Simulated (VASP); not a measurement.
# Ge (Fd-3m) in VASP: single point with PBEsol

Aim: the single point of Ge with PBEsol.

All numbers are computed with VASP 6.6.1; they aren't measurements. Logs are shortened: lines on timing, memory, paths and dates and some standing lists are left out, and cuts for length are marked.

### 1 The cell of the first run

It takes space group Fd-3m (No. 227, cubic). The conventional cell has a = 5.676 Å, b = 5.676 Å, c = 5.676 Å, α = 90.00°, β = 90.00°, γ = 90.00°. Within 3.2 Å of Ge (site symmetry -43m) lie 4 Ge at 2.46 Å.

### 2 Single point, PBEsol

Contents of INCAR:

```
SYSTEM = Ge
ALGO = Normal
EDIFF = 1E-6
ENCUT = 500
GGA = PS
GGA_COMPAT = .FALSE.
ISIF = 2
ISMEAR = 0
LASPH = .TRUE.
LCHARG = .FALSE.
LREAL = .FALSE.
LWAVE = .FALSE.
NBANDS = 21
NELM = 120
PREC = Accurate
SIGMA = 0.1
```

Contents of KPOINTS:

```
k-points
0
G
  12 12 12
  0 0 0
```

Contents of POSCAR:

```
Ge
1.0
    0.0000000000      2.8378084862      2.8378084862
    2.8378084862      0.0000000000      2.8378084862
    2.8378084862      2.8378084862      0.0000000000
Ge
2
Direct
    0.0000000000      0.0000000000      0.0000000000
    0.2500000000      0.2500000000      0.2500000000
```

Potentials or basis: VASP PAW PBE potentials, release 64 (Ge_d).

On the command line:

```bash
cat potpaw_PBE.64/Ge_d/POTCAR > POTCAR
mpirun -np 1 vasp_std > vasp.out
```

OUTCAR:

```text
SYSTEM = Ge
   EDIFF = 1E-6
   ENCUT = 500
   GGA = PS
   ISIF = 2
   ISMEAR = 0
   LASPH = .TRUE.
   LREAL = .FALSE.
   NELM = 120
   PREC = Accurate

 ion  position               nearest neighbor table
   1  0.000  0.000  0.000-   2 2.46   2 2.46   2 2.46   2 2.46
   2  0.250  0.250  0.250-   1 2.46   1 2.46   1 2.46   1 2.46

  LATTYP: Found a face centered cubic cell.
 ALAT       =     5.6756169724

  Lattice vectors:

 A1 = (   0.0000000000,   2.8378084862,   2.8378084862)
 A2 = (   2.8378084862,   0.0000000000,   2.8378084862)
 A3 = (   2.8378084862,   2.8378084862,   0.0000000000)

Analysis of symmetry for initial positions (statically):
=====================================================================
 Subroutine PRICEL returns:
 Original cell was already a primitive cell.

 Routine SETGRP: Setting up the symmetry group for a
 face centered cubic supercell.

 Subroutine GETGRP returns: Found 48 space group operations
 (whereof 24 operations were pure point group operations)
 out of a pool of 48 trial point group operations.

The static configuration has the point symmetry T_d .
 The point group associated with its full space group is O_h .

Analysis of symmetry for dynamics (positions and initial velocities):
=====================================================================
 Subroutine PRICEL returns:
 Original cell was already a primitive cell.

 Routine SETGRP: Setting up the symmetry group for a
 face centered cubic supercell.

 Subroutine GETGRP returns: Found 48 space group operations
 (whereof 24 operations were pure point group operations)
 out of a pool of 48 trial point group operations.

The dynamic configuration has the point symmetry T_d .
 The point group associated with its full space group is O_h .

 Subroutine INISYM returns: Found 48 space group operations
 (whereof 24 operations are pure point group operations),
 and found     1 'primitive' translations

----------------------------------------------------------------------------------------

                                     Primitive cell

  volume of cell :      45.7066

  direct lattice vectors                    reciprocal lattice vectors
     0.000000000  2.837808486  2.837808486    -0.176192299  0.176192299  0.176192299
     2.837808486  0.000000000  2.837808486     0.176192299 -0.176192299  0.176192299
     2.837808486  2.837808486  0.000000000     0.176192299  0.176192299 -0.176192299

  length of vectors
     4.013267249  4.013267249  4.013267249     0.305174013  0.305174013  0.305174013

  position of ions in fractional coordinates (direct lattice)
     0.000000000  0.000000000  0.000000000
     0.250000000  0.250000000  0.250000000

  ion indices of the primitive-cell ions
   primitive index   ion index
                 1           1
                 2           2

----------------------------------------------------------------------------------------

 KPOINTS: k-points

Automatic generation of k-mesh.
 Grid dimensions read from file:
 generate k-points for:   12   12   12

 Generating k-lattice:

  Cartesian coordinates                     Fractional coordinates (reciprocal lattice)
    -0.014682692  0.014682692  0.014682692     0.083333333  0.000000000  0.000000000
     0.014682692 -0.014682692  0.014682692     0.000000000  0.083333333  0.000000000
     0.014682692  0.014682692 -0.014682692     0.000000000  0.000000000  0.083333333

  Length of vectors
     0.025431168  0.025431168  0.025431168

  Shift w.r.t. Gamma in fractional coordinates (k-lattice)
     0.000000000  0.000000000  0.000000000

 Subroutine IBZKPT returns following result:
 ===========================================

 Found     72 irreducible k-points:

 Following reciprocal coordinates:
            Coordinates               Weight
  0.000000  0.000000  0.000000      1.000000
  0.083333  0.000000  0.000000      8.000000
  0.166667  0.000000  0.000000      8.000000
  0.250000  0.000000  0.000000      8.000000
  0.333333  0.000000  0.000000      8.000000
  0.416667  0.000000  0.000000      8.000000
[... 16 lines left out ...]
  0.500000  0.166667  0.000000     24.000000
 -0.416667  0.166667  0.000000     24.000000
 [... further k-points ...]
   k-points           NKPTS =     72   k-points in BZ     NKDIM =     72   number of bands    NBANDS=     21
   number of dos      NEDOS =    301   number of ions     NIONS =      2
   total plane-waves  NPLWV =  27000
   dimension x,y,z NGX =    30 NGY =   30 NGZ =   30
   dimension x,y,z NGXF=    60 NGYF=   60 NGZF=   60
   ions per type =               2
   NGX,Y,Z   is equivalent  to a cutoff of  12.43, 12.43, 12.43 a.u.
   NGXF,Y,Z  is equivalent  to a cutoff of  24.85, 24.85, 24.85 a.u.
 SYSTEM =  Ge
   PREC   = accura    normal or accurate (medium, high low for compatibility)
   ISTART =      0    job   : 0-new  1-cont  2-samecut
   ICHARG =      2    charge: 1-file 2-atom 10-const
   ISPIN  =      1    spin polarized calculation?
   LNONCOLLINEAR =      F non collinear calculations
   LSORBIT =      F    spin-orbit coupling
   LASPH  =      T    aspherical Exc in radial PAW
   ENCUT  =  500.0 eV  36.75 Ry    6.06 a.u.   7.32  7.32  7.32*2*pi/ulx,y,z
   NELM   =    120;   NELMIN=  2; NELMDL= -5     # of ELM steps
   EDIFF  = 0.1E-05   stopping-criterion for ELM
   LREAL  =      F    real-space projection
   EDIFFG = 0.1E-04   stopping-criterion for IOM
   NSW    =      0    number of steps for IOM
   IBRION =     -1    ionic relax: 0-MD 1-quasi-New 2-CG
   NFREE  =      0    steps in history (QN), initial steepest desc. (CG)
   ISIF   =      2    stress and relaxation
   ISYM   =      2    0-nonsym 1-usesym 2-fastsym
   POTIM  = 0.5000    time-step for ionic-motion
   TEBEG  =    0.0;   TEEND  =   0.0 temperature during run
   PSTRESS=    0.0 pullay stress
   NELECT =      28.0000    total number of electrons
   NUPDOWN=      -1.0000    fix difference up-down
   EMIN   =  10.00;   EMAX   =-10.00  energy-range for DOS
   EFERMI =   0.00;   METHOD = LEGACY
   ISMEAR =     0;   SIGMA  =   0.10  broadening in eV -4-tet -1-fermi 0-gaus
   EFERMI_NEDOS =   21; number of points for ismear=-14 and -15
   IALGO  =     38    algorithm
   IMIX   =      4    mixing-type and parameters
     AMIX     =   0.40;   BMIX     =  1.00
     AMIX_MAG =   1.60;   BMIX_MAG =  1.00
  volume/ion in A,a.u.               =      22.85       154.22
  Fermi-wavevector in a.u.,A,eV,Ry     =   1.390383  2.627443 26.302302  1.933165
  Thomas-Fermi vector in A             =   2.514323
   LORBIT       =      0    0 simple, 1 ext, 2 COOP (PROOUT), +10 PAW based schemes
   GGA     = PS    functional components
   LHFCALC =     F    Hartree Fock is set to
   AEXX    =    0.0000 exact exchange contribution
   IVDW    =     0    specifies the selected vdW correction
   LEPSILON=     F    determine dielectric tensor
   LRPA    =     F    only Hartree local field effects (RPA)
 non-spin polarized calculation
 Gauss-broadening in eV      SIGMA  =   0.10
  energy-cutoff  :      500.00
  volume of cell :       45.71
 maximum number of plane-waves:      1211
 NGX is ok and might be reduce to    30

 number of electron      28.0000014 magnetization

 Free energy of the ion-electron system (eV)
  ---------------------------------------------------
  ext. energy  EPLUGINS =         0.00000000
  ---------------------------------------------------
  free energy    TOTEN  =        -9.87352534 eV

  energy without entropy =       -9.87327393  energy(sigma->0) =       -9.87339963

 E-fermi :   4.7787     XC(G=0): -10.0842

 val. band max:        4.7698655493   @ k =   0.0000   0.0000   0.0000
 cond. band min:       4.8639338434   @ k =   0.5000   0.0000   0.0000
 fundamental gap:      0.0940682941
 Fermi energy:         4.7787394370

 k-point     1 :       0.0000    0.0000    0.0000
  band No.  band energies     occupation
      1     -19.9793      2.00000
      2     -19.9793      2.00000
      3     -19.9793      2.00000
      4     -19.9434      2.00000
      5     -19.9434      2.00000
      6     -19.7364      2.00000
[... 13 lines left out ...]
     20      14.2249      0.00000
     21      14.2249      0.00000

 k-point     2 :       0.0833    0.0000    0.0000
  band No.  band energies     occupation
      1     -19.9835      2.00000
      2     -19.9835      2.00000
      3     -19.9782      2.00000
      4     -19.9377      2.00000
      5     -19.9377      2.00000
      6     -19.7431      2.00000
[... 13 lines left out ...]
     20      13.6297      0.00000
     21      13.6297      0.00000

 k-point     3 :       0.1667    0.0000    0.0000
  band No.  band energies     occupation
      1     -19.9909      2.00000
      2     -19.9909      2.00000
      3     -19.9750      2.00000
      4     -19.9264      2.00000
      5     -19.9264      2.00000
      6     -19.7532      2.00000
[... 13 lines left out ...]
     20      13.0613      0.00000
     21      13.0613      0.00000

 k-point     4 :       0.2500    0.0000    0.0000
  band No.  band energies     occupation
      1     -19.9971      2.00000
      2     -19.9971      2.00000
      3     -19.9707      2.00000
      4     -19.9154      2.00000
      5     -19.9154      2.00000
      6     -19.7618      2.00000
[... 13 lines left out ...]
     20      13.0376      0.00000
     21      13.0376      0.00000

 k-point     5 :       0.3333    0.0000    0.0000
  band No.  band energies     occupation
      1     -20.0009      2.00000
      2     -20.0009      2.00000
      3     -19.9663      2.00000
      4     -19.9076      2.00000
      5     -19.9076      2.00000
      6     -19.7673      2.00000
[... 13 lines left out ...]
     20      13.6746      0.00000
     21      13.6746      0.00000
[... 382 lines left out ...]
     20      14.3301      0.00000
     21      14.9937      0.00000

 k-point    22 :       0.4167    0.1667    0.0000
  band No.  band energies     occupation
      1     -20.0156      2.00000
      2     -20.0032      2.00000
      3     -19.9561      2.00000
      4     -19.8978      2.00000
      5     -19.8775      2.00000
      6     -19.8131      2.00000
[... 13 lines left out ...]
     20      14.8592      0.00000
     21      15.8566      0.00000

 k-point    23 :       0.5000    0.1667    0.0000
  band No.  band energies     occupation
      1     -20.0195      2.00000
      2     -20.0067      2.00000
      3     -19.9455      2.00000
      4     -19.8891      2.00000
      5     -19.8810      2.00000
      6     -19.8063      2.00000
[... 13 lines left out ...]
     20      15.6245      0.00000
     21      15.9137      0.00000

 k-point    24 :      -0.4167    0.1667    0.0000
  band No.  band energies     occupation
      1     -20.0198      2.00000
      2     -20.0091      2.00000
      3     -19.9399      2.00000
      4     -19.8900      2.00000
      5     -19.8829      2.00000
      6     -19.7930      2.00000
[... 13 lines left out ...]
     20      14.3702      0.00000
     21      14.9451      0.00000

 [... further k-points ...]

------------------------ aborting loop because EDIFF is reached ----------------------------------------

  FORCE on cell =-STRESS in cart. coord.  units (eV):
  Direction    XX          YY          ZZ          XY          YZ          ZX
  --------------------------------------------------------------------------------------
  -------------------------------------------------------------------------------------
  Total       -0.1365117     -0.1365117     -0.1365117      0.0000000     -0.0000000      0.0000000
  in kB       -4.7852107     -4.7852107     -4.7852107      0.0000000     -0.0000000      0.0000000
  external PRESSURE =      -4.7852107 kB  Pullay stress =       0.0000000 kB

 VOLUME and BASIS-vectors are now :
 -----------------------------------------------------------------------------
  energy-cutoff  :      500.00
  volume of cell :       45.71
      direct lattice vectors                 reciprocal lattice vectors
     0.000000000  2.837808486  2.837808486    -0.176192299  0.176192299  0.176192299
     2.837808486  0.000000000  2.837808486     0.176192299 -0.176192299  0.176192299
     2.837808486  2.837808486  0.000000000     0.176192299  0.176192299 -0.176192299

 POSITION                                       TOTAL-FORCE (eV/Angst)
 -----------------------------------------------------------------------------------
      0.00000      0.00000      0.00000         0.000000      0.000000      0.000000
      1.41890      1.41890      1.41890        -0.000000     -0.000000     -0.000000
 -----------------------------------------------------------------------------------
    total drift:                                0.000000      0.000000      0.000000

  FREE ENERGIE OF THE ION-ELECTRON SYSTEM (eV)
  ---------------------------------------------------
  free  energy   TOTEN  =        -9.8735253393 eV

  energy  without entropy=       -9.8732739257  energy(sigma->0) =       -9.87339963
```

It took 48 s on 1 thread of Intel Xeon 8481C, shared host; peak memory 0.2 GiB.

What came out:

- Free energy: -9.8735 eV
- Pressure: -0.5 GPa
- Band gap on the k mesh: zero (filled and empty bands touch)

Caveat: semilocal functionals underestimate gaps, and a narrow one can read as zero; the PAW data sets were made with another functional, which shifts forces and pressure a little.

The gap in the log of VASP goes by the Fermi energy; the results here count the filled bands.